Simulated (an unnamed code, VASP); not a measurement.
This is a calculation of GeSe for the unnamed code.

input.yaml

```yaml
crystal:
  lattice:
    - [10.569734113, 0.0, 0.0]
    - [0.0, 3.7420189353, 0.0]
    - [0.0, 0.0, 4.2905871562]
  atoms:
    - { symbol: Se, position: [0.148, 0.25, 0.503] }
    - { symbol: Se, position: [0.648, 0.25, 0.997] }
    - { symbol: Se, position: [0.352, 0.75, 0.003] }
    - { symbol: Se, position: [0.852, 0.75, 0.497] }
    - { symbol: Ge, position: [0.879, 0.25, 0.106] }
    - { symbol: Ge, position: [0.379, 0.25, 0.394] }
    - { symbol: Ge, position: [0.621, 0.75, 0.606] }
    - { symbol: Ge, position: [0.121, 0.75, 0.894] }
kpoints:
  mp_grid: { grid: [3, 7, 6] }
scf:
  occupations: { method: fermi_dirac, width: 0.05 }
hamiltonian:
  xc: pbe
  pseudopotentials: { kind: all_electron, lapw: { basis_error: 0.001 } }
output:
  forces: true
  stress: true
  eigenvalues: true
```

Potentials or basis: all-electron LAPW, scalar-relativistic.

Command:

```bash
$ dft run input.yaml --threads 4 --pin off --max-ram 12288MiB --backend cpu --events-out ev --progress --plain --runs-dir out
```

Set up the same calculation for VASP 6.6.1. Potentials there: VASP PAW PBE potentials, release 64 (Se, Ge_d).

As run (the cutoff follows the program's own potentials):

INCAR

```
ALGO = Normal
EDIFF = 1E-6
ENCUT = 500
GGA = PE
GGA_COMPAT = False
ISIF = 2
ISMEAR = -1
LASPH = True
LCHARG = True
LELF = True
LREAL = False
LVHAR = True
LWAVE = False
NBANDS = 50
NELM = 120
PREC = Accurate
SIGMA = 0.05
```

File KPOINTS:

```
k-points
0
Gamma
  3 7 6
```

File POSCAR:

```
GeSe
1.0
   10.5697341130      0.0000000000      0.0000000000
    0.0000000000      3.7420189353      0.0000000000
    0.0000000000      0.0000000000      4.2905871562
Se Ge
4 4
Direct
    0.1480000000      0.2500000000      0.5030000000
    0.6480000000      0.2500000000      0.9970000000
    0.3520000000      0.7500000000      0.0030000000
    0.8520000000      0.7500000000      0.4970000000
    0.8790000000      0.2500000000      0.1060000000
    0.3790000000      0.2500000000      0.3940000000
    0.6210000000      0.7500000000      0.6060000000
    0.1210000000      0.7500000000      0.8940000000
```

Potentials or basis: VASP PAW PBE potentials, release 64 (Se, Ge_d).

The run is started by

```console
$ cat potpaw_PBE.64/Se/POTCAR potpaw_PBE.64/Ge_d/POTCAR > POTCAR
$ mpirun -np 1 vasp_std > vasp.out
```

Both were run:

|  | VASP | unnamed code | unnamed code less VASP |
| --- | --- | --- | --- |
| gap on the k mesh at the Fermi level (eV) | 0.48 | 0.49 | +0.010 |
| least direct gap on the mesh (eV) | 0.59 | 0.61 | +0.013 |
| pressure (GPa) | 8.0 | 7.9 | -0.09 |
| traceless stress, the component that is largest in VASP (GPa) | -0.99 | -0.97 | +0.016 |
| rms of the force components (eV/Å) | 0.369 | 0.356 | -0.0133 |

Atom by atom the forces differ by 0.014 eV/Å (rms over components). The unnamed code ran all-electron here, and VASP with PAW potentials.

Run times:

- unnamed code: 62 s of wall time on 4 threads of an Intel Xeon at 2.7 GHz, started by `dft run input.yaml --threads 4 --pin off --max-ram 12288MiB --backend cpu --events-out ev --progress --plain --runs-dir out`.

Each run was timed once on a host shared with other jobs, which can slow it. A run may also have computed things that aren't shown. The unnamed code was a development build.
